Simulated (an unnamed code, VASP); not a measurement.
# One calculation of ZnO, two programs

The input INCAR:

```
  ALGO = Normal
  EDIFF = 1E-7
  ENCUT = 520
  GGA = PE
  ISIF = 2
  ISMEAR = -1
  LASPH = True
  LCHARG = False
  LREAL = False
  LWAVE = False
  NBANDS = 26
  NELM = 100
  PREC = Accurate
  SIGMA = 0.02
```

KPOINTS

```
k-points
0
Gamma
  12 12 6
```

POSCAR

```
ZnO
1.0
    3.2353408559      0.0000000000      0.0000000000
   -1.6176704279      2.8018873711      0.0000000000
    0.0000000000      0.0000000000      5.2109518619
Zn O
2 2
Direct
    0.3333333333      0.6666666667     -0.0023477509
    0.6666666667      0.3333333333      0.4976522491
    0.3333333333      0.6666666667      0.3773477509
    0.6666666667      0.3333333333      0.8773477509
```

Input for the unnamed code:

```yaml
crystal:
  lattice:
    - [3.2353408559, 0.0, 0.0]
    - [-1.6176704279, 2.8018873711, 0.0]
    - [0.0, 0.0, 5.2109518619]
  atoms:
    - { symbol: Zn, position: [0.3333333333, 0.6666666667, -0.0023477509] }
    - { symbol: Zn, position: [0.6666666667, 0.3333333333, 0.4976522491] }
    - { symbol: O, position: [0.3333333333, 0.6666666667, 0.3773477509] }
    - { symbol: O, position: [0.6666666667, 0.3333333333, 0.8773477509] }
kpoints:
  mp_grid: { grid: [12, 12, 6] }
  band_path:
    path:
      - [[0.0, 0.0, 0.0], [0.5, 2.902997784219e-17, -2.640356723e-18], [0.3333333333333, 0.3333333333333, -1.760237815333e-18], [0.0, 0.0, 0.0], [-8.347743217236e-35, 3.543156977535e-35, 0.5], [0.5, 2.928414245596e-17, 0.5], [0.3333333333333, 0.3333333333333, 0.5], [-8.347743217236e-35, 3.543156977535e-35, 0.5]]
      - [[0.5, 2.928414245596e-17, 0.5], [0.5, 2.902997784219e-17, -2.640356723e-18]]
      - [[0.3333333333333, 0.3333333333333, 0.5], [0.3333333333333, 0.3333333333333, -1.760237815333e-18]]
    npoints: 10
hamiltonian:
  xc: pbe
scf:
  occupations: { method: fermi_dirac, width: 0.02 }
  n_extra_bands: 5
output:
  forces: true
  stress: true
  eigenvalues: true
  write_density: true
  write_potential: true
  elf: true
  volumetric_format: npy
```

Alike in both runs: task single point; functional PBE; k mesh 12 × 12 × 6; occupations fermi-dirac, width 0.02 eV; no spin polarisation.

|  | VASP | unnamed code |
| --- | --- | --- |
| version | VASP 6.6.1 | unnamed code |
| potentials or method | VASP PAW PBE potentials, release 64 (Zn, O) | plane waves, PAW |
| plane-wave cutoff (eV) | 520 | 420 |
| valence electrons in the cell | 36 | 36 |

|  | VASP | unnamed code | unnamed code less VASP |
| --- | --- | --- | --- |
| gap on the k mesh at the Fermi level (eV) | 0.79 | 0.81 | +0.015 |
| pressure (GPa) | 7.2 | 6.1 | -1.10 |
| traceless stress, the component that is largest in VASP (GPa) | 0.08 | 0.10 | +0.017 |

The functional is the same, so the differences come from potentials, cutoffs and numerics.

How long it took:

- unnamed code: 13 s of wall time on 2 threads of an Arm Neoverse N1, started by `dft run input.yaml --threads 2 --pin off --max-ram 2211MiB --backend cpu --events-out ev --progress --plain --runs-dir out`.

Each time is that of a single run on a shared host, so it is rough. A run may also have computed things that aren't shown. The unnamed code was a development build.
